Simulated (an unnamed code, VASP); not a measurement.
This is a calculation of Cu3O2 for the unnamed code.

The input input.yaml:

```yaml
crystal:
  lattice:
    - [-2.022982, 2.022982, 3.673617]
    - [2.022982, -2.022982, 3.673617]
    - [2.022982, 2.022982, -3.673617]
  atoms:
    - { symbol: Cu, position: [0.0, 0.0, 0.0] }
    - { symbol: Cu, position: [0.75, 0.25, 0.5] }
    - { symbol: Cu, position: [0.25, 0.75, 0.5] }
    - { symbol: O, position: [0.5, 0.0, 0.5] }
    - { symbol: O, position: [0.0, 0.5, 0.5] }
hamiltonian:
  xc: pbe
  pseudopotentials: { kind: paw }
kpoints:
  mp_grid: { grid: [9, 9, 9] }
scf:
  occupations: { method: fermi_dirac, width: 0.05 }
output:
  forces: true
  stress: true
  eigenvalues: true
relax:
  f_tol: 0.01
  max_steps: 40
  cell: { stress_tol: 0.05 }
```

Potentials or basis: unnamed-code PAW.

Run with:

```console
$ dft run input.yaml --threads 2 --pin off --max-ram 5632MiB --backend cpu --events-out ev --progress --plain --runs-dir out
```

Question: Set up the same calculation for VASP 6.6.1. Potentials there: VASP PAW PBE potentials, release 64 (Cu, O).

Answer: As run (the cutoff follows the program's own potentials):

The input INCAR:

```
  ALGO = Normal
  EDIFF = 1E-6
  EDIFFG = -0.01
  ENCUT = 600
  GGA = PE
  IBRION = 2
  ISIF = 3
  ISMEAR = -1
  LASPH = T
  LCHARG = F
  LREAL = F
  LWAVE = F
  NELM = 100
  NSW = 60
  PREC = Accurate
  SIGMA = 0.05
```

KPOINTS

```
k-points
0
Gamma
  9 9 9
```

POSCAR

```
Cu3O2
1.0
   -2.0229820000      2.0229820000      3.6736170000
    2.0229820000     -2.0229820000      3.6736170000
    2.0229820000      2.0229820000     -3.6736170000
Cu O
3 2
Direct
    0.0000000000      0.0000000000      0.0000000000
    0.7500000000      0.2500000000      0.5000000000
    0.2500000000      0.7500000000      0.5000000000
    0.5000000000      0.0000000000      0.5000000000
    0.0000000000      0.5000000000      0.5000000000
```

Potentials or basis: VASP PAW PBE potentials, release 64 (Cu, O).

Command:

```sh
$ cat potpaw_PBE.64/Cu/POTCAR potpaw_PBE.64/O/POTCAR > POTCAR
$ mpirun -np 1 vasp_std > vasp.out
```

Both were run:

|  | VASP | unnamed code | unnamed code less VASP |
| --- | --- | --- | --- |
| gap on the k mesh at the Fermi level, each at its own relaxed structure (eV) | none | none | - |
| relaxed volume (Å³/atom) | 12.19 | 12.14 | -0.055 |
| relaxed length of the cell vector where the two differ most in proportion (Å) | 4.672 | 4.663 | -0.0094 |

A gap of «none» marks a metal or a gap that the smearing closes. VASP's potentials hold 45 valence electrons a cell and the unnamed code's 69, so a difference there can come from the potentials and not from the codes.

Noted on the unnamed code's run: the plane-wave basis is chosen anew once the cell has moved, so the energies of steps on either side of that aren't comparable.

How long it took:

|  | unnamed code | VASP |
| --- | --- | --- |
| wall time | 45 s | not given |
| run on | 2 threads | 1 core |
| processor | Arm Neoverse V1 | Intel Xeon 8259CL |
| launch command | `dft run input.yaml --threads 2 --pin off --max-ram 5632MiB --backend cpu --events-out ev --progress --plain --runs-dir out` | `mpirun -np 1 vasp_std > vasp.out` |

Each time is that of a single run on a host shared with other jobs, which can slow it. The unnamed code's time covers its whole relaxation, of 7 steps. The unnamed code was a development build. These times show the scale of the cost.
